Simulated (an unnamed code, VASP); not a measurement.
**One calculation of VH2, two programs**

```xyz
3
Lattice="0.0534 2.1622 2.1622 2.1622 0.0534 2.1622 2.1622 2.1622 0.0534" Properties=species:S:1:pos:R:3 pbc="T T T"
V     0.0000    0.0000    0.0000
H     1.0944    1.0944    1.0944
H     3.2833    3.2833    3.2833
```

Alike in both runs: task single point; functional PBEsol; k mesh 14 × 14 × 14; occupations gaussian, width 0.01 eV; collinear spin.

|  | VASP | unnamed code |
| --- | --- | --- |
| version | VASP 6.6.1 | unnamed code |
| potentials or method | VASP PAW PBE potentials, release 64 (V_sv, H), cutoff 500 eV | plane waves, PAW |
| valence electrons in the cell | 15 | 15 |

|  | VASP | unnamed code | unnamed code less VASP |
| --- | --- | --- | --- |
| net moment per atom (μB) | 0.00 | 0.00 | 0.000 |

VASP's potentials were made for PBE, not for PBEsol. The functional is the same, so the differences come from potentials, cutoffs and numerics. The unnamed code's warnings: seeded moment not kept, stability check not made.
